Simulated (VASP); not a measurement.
Runs of VASP 6.6.1 on LaB6. The structure is that of space group Pm-3m (No. 221), or close to it. The cells are those of the table. 

| cell | gap on the mesh (eV) | pressure (GPa) | largest force (eV/Å) |
| --- | --- | --- | --- |
| a = 4.072 Å, 7 atoms | none | (b) | 0.43 |
| a = 4.157 Å, 7 atoms | none | -0.6 | 0.58 |
| a = 4.239 Å, 7 atoms | none | (a) | 0.70 |
| a = 4.185 Å, 7 atoms | none | -4.0 | 0.62 |
| a = 4.129 Å, 7 atoms | none | 3.0 | 0.53 |

Alike in all rows: task single point; level PBE; potentials or basis VASP PAW PBE potentials, release 64 (La, B); no spin polarisation; k mesh 7 × 7 × 7; cutoff (eV) 500; smearing gaussian 0.1 eV.

Task: Fill in the values left out.

Result: (a) -9.8; (b) 11.5.

Caveats: spin-orbit coupling is left out, which moves the levels of the heavy elements; an odd number of electrons without spin polarisation forces a metal; a magnetic or distorted state may lie lower; the cell stands under pressure (at least some runs); the cell stands under tension (at least some runs).

A k mesh can miss the band edges, and the runs leave out spin-orbit coupling on La.

A gap of «none» marks levels without a gap at the run's occupations.

Time and hardware: 5 timed runs behind this (PBE single point; inputs of 7 atoms) took 32 to 52 s of wall time each (median 39 s), on one MPI rank of Intel Xeon (Emerald Rapids) or Intel Xeon 8481C. Launch command: `mpirun -np 1 vasp_std > vasp.out`. The hosts were shared, so the times are rough.
